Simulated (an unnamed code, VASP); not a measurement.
## SnO: VASP beside the unnamed code

The input INCAR:

```
PREC     = Accurate       # precision mode
ENCUT    = 520            # plane-wave cutoff, eV
EDIFF    = 1E-6           # SCF threshold, eV
ISMEAR   = 0              # smearing method
SIGMA    = 0.05           # smearing width, eV
LREAL    = False          # projectors in reciprocal space
LASPH    = True           # aspherical terms in the spheres
NELM     = 60             # most SCF steps
ALGO     = Normal         # electronic algorithm
ISIF     = 2              # what is computed and relaxed
LWAVE    = False          # write WAVECAR
LCHARG   = False          # write CHGCAR
GGA      = CA             # functional
NBANDS   = 28             # bands
```

File KPOINTS:

```
regular mesh
0
Gamma
  8 6 6
```

Contents of POSCAR:

```
SnO
1.0
    3.3550050000      0.0000000000      0.0000000000
    0.0000000000      5.6741040000      0.0000000000
    0.0000000000      0.0000000000      4.2219700000
Sn O
2 2
Direct
    0.0948427950      0.2879879953      0.5664366572
    0.5000000000      0.7680910000      0.0131440000
    0.0000000000      0.8912500000      0.7368570000
    0.5000000000      0.1087500000      0.2368570000
```

Input for the unnamed code:

```yaml
crystal:
  lattice:
    - [3.355005, 0.0, 0.0]
    - [0.0, 5.674104, 0.0]
    - [0.0, 0.0, 4.22197]
  atoms:
    - { symbol: Sn, position: [0.094842795, 0.2879879953, 0.5664366572] }
    - { symbol: Sn, position: [0.5, 0.768091, 0.013144] }
    - { symbol: O, position: [0.0, 0.89125, 0.736857] }
    - { symbol: O, position: [0.5, 0.10875, 0.236857] }
basis:
  ecutwfc: 420
kpoints:
  mp_grid: { grid: [8, 6, 6] }
hamiltonian:
  xc: lda
scf:
  occupations: { method: gaussian, width: 0.05 }
output:
  forces: true
  stress: true
  eigenvalues: true
```

Alike in both runs: task single point; functional LDA; k mesh 8 × 6 × 6; occupations gaussian, width 0.05 eV; no spin polarisation.

|  | VASP | unnamed code |
| --- | --- | --- |
| version | VASP 6.6.1 | unnamed code |
| potentials or method | VASP PAW LDA potentials, release 64 (Sn_d, O) | scalar-relativistic, plane waves, PAW |
| plane-wave cutoff (eV) | 520 | 420 |
| valence electrons in the cell | 40 | 40 |

|  | VASP | unnamed code | unnamed code less VASP |
| --- | --- | --- | --- |
| gap on the k mesh at the Fermi level (eV) | 0.65 | 0.66 | +0.012 |
| least direct gap on the mesh (eV) | 0.94 | 0.95 | +0.011 |
| pressure (GPa) | -11.6 | -11.8 | -0.16 |
| traceless stress, the component that is largest in VASP (GPa) | -3.25 | -3.29 | -0.035 |
| rms of the force components (eV/Å) | 1.147 | 1.171 | +0.0238 |

LDA's correlation is that of Perdew and Zunger in VASP and of Perdew and Wang (1992) in the unnamed code. Atom by atom the forces differ by 0.032 eV/Å (rms over components).

Cost of the runs:

- unnamed code: 24 s of wall time on 1 thread of an Arm Neoverse V1, started by `dft run input.yaml --threads 1 --pin off --max-ram 2560MiB --backend cpu --events-out ev --progress --plain --runs-dir out`.

Each run was timed once on a shared host, so it is rough. A time includes anything else that the run computed. The unnamed code was a development build.
